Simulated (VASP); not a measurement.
A run of VASP 6.6.1 is set up as follows.

INCAR

```
SYSTEM = SiO2
  PREC = Accurate
  ENCUT = 520
  EDIFF = 1E-7
  ISMEAR = 0
  SIGMA = 0.1
  LREAL = .FALSE.
  LASPH = .TRUE.
  NELM = 80
  ALGO = Normal
  ISIF = 2
  LWAVE = .FALSE.
  LCHARG = .FALSE.
  GGA = PE
  NBANDS = 44
```

File KPOINTS:

```
Automatic mesh
0
G
  4 4 2
  0 0 0
```

Contents of POSCAR:

```
SiO2
1.0
    2.5137467048     -2.5137467048     -3.6894593404
    2.5137467048     -2.5137467048      3.6894593404
   -5.0274934096     -5.0274934096      0.0000000000
Si O
4 8
Direct
    0.0000000000      0.0000000000      0.0000000000
    0.5000000000      0.5000000000      0.5000000000
    0.5000000000      1.0000000000      0.7500000000
    1.0000000000      0.5000000000      0.2500000000
    0.4540554653      0.2040554653      0.5790554653
    0.9540554653      0.7040554653      0.0790554653
    0.7959445347      0.0459445347      0.8290554653
    0.2959445347      0.5459445347      0.3290554653
    0.2959445347      0.0459445347      0.9209445347
    0.7959445347      0.5459445347      0.4209445347
    0.4540554653      0.7040554653      0.6709445347
    0.9540554653      0.2040554653      0.1709445347
```

Potentials or basis: VASP PAW PBE potentials, release 64 (Si, O).

Run with:

```console
$ cat potpaw_PBE.64/Si/POTCAR potpaw_PBE.64/O/POTCAR > POTCAR
$ mpirun -np 1 vasp_std > vasp.out
```

Q: Estimate the pressure.

A: 0.1 GPa.

Q: Predict the band gap on the k mesh.

A: 5.73 eV.

Q: Estimate the largest force.

A: 0.004 eV/Å.

Forces in eV/Å, atoms in the order of the input:
```
Si   0.000  0.000  0.000
Si   0.000  0.000  0.000
Si   0.000  0.000  0.000
Si   0.000  0.000  0.000
O    0.000 -0.004  0.000
O    0.000 -0.004  0.000
O   -0.004  0.000  0.000
O   -0.004  0.000  0.000
O    0.000  0.004  0.000
O    0.000  0.004  0.000
O    0.004  0.000  0.000
O    0.004  0.000  0.000
```

Caveat: the k points lie up to 0.44 Å⁻¹ apart. Expect the measured gap to be larger: semilocal functionals such as PBE lack the derivative discontinuity.

Timing: the PBE single point behind this (12 atoms in its input) took 54 s of wall time on one MPI rank of Intel Xeon 6975P-C (Granite Rapids). The host was shared, so the time is rough.
